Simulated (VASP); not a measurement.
Set up this calculation in VASP 6.6.1, as the native input.

```yaml
Task: single point
Functional: r2SCAN
Potentials_or_basis: VASP PAW PBE potentials, release 64 (Cu)
Cutoff: 520 eV
k_mesh: 22 × 22 × 22
Occupations: gaussian, width 0.15 eV
Spin: no spin polarisation
Dipole_correction: no
Further_INCAR_settings: ALGO = Normal; EDIFF = 1e-06; NBANDS = 12
```

The system is Cu.

```
CELL_PARAMETERS angstrom
0.00000 1.75327 1.75327
1.75327 0.00000 1.75327
1.75327 1.75327 0.00000
ATOMIC_POSITIONS crystal
Cu 0.00000 0.00000 0.00000
```

This cell differs from its parent crystal: strain -0.030 along x and y, -0.030 along z.

One way to write it, as run:

POSCAR

```
Cu
1.0
    0.0000000000      1.7532750000      1.7532750000
    1.7532750000      0.0000000000      1.7532750000
    1.7532750000      1.7532750000      0.0000000000
Cu
1
Direct
    0.0000000000      0.0000000000      0.0000000000
```

INCAR.step1

```
SYSTEM = Cu
PREC = Accurate ; ENCUT = 520
ISMEAR = 0 ; SIGMA = 0.15
LREAL = .False. ; LASPH = .True.
NELM = 100 ; NBANDS = 12
GGA = PE ; ALGO = Normal
EDIFF = 1E-4 ; LWAVE = .True.
LCHARG = .False.
```

INCAR.step2

```
SYSTEM = Cu
PREC = Accurate ; ENCUT = 520
EDIFF = 1E-6 ; ISMEAR = 0
SIGMA = 0.15 ; LREAL = .False.
LASPH = .True. ; NELM = 100
ALGO = Normal ; ISIF = 2
LWAVE = .False. ; LCHARG = .True.
METAGGA = R2SCAN ; LMIXTAU = .True.
LELF = .True. ; LVHAR = .True.
NBANDS = 12 ; ISTART = 1
```

KPOINTS

```
Automatic mesh
0
Gamma
  22 22 22
  0 0 0
```

Potentials or basis: VASP PAW PBE potentials, release 64 (Cu).

Run with:

```sh
$ cat potpaw_PBE.64/Cu/POTCAR > POTCAR
$ cp INCAR.step1 INCAR
$ mpirun -np 1 vasp_std > vasp.out
$ cp INCAR.step2 INCAR
$ mpirun -np 1 vasp_std > vasp.out
```

Results of the run:

```
Pressure               : 11.9 GPa
Band gap on the k mesh : zero (an odd number of electrons rules out a gap without spin polarisation)
```

Caveat: the cell differs from its parent crystal (strain -0.030 along x and y, -0.030 along z); the cell stands under pressure; the PAW data sets were made with another functional, which shifts forces and pressure a little.

Wall time 2.8 min on 1 thread of Intel Xeon 8259CL, on a shared host, peak memory 0.15 GiB.
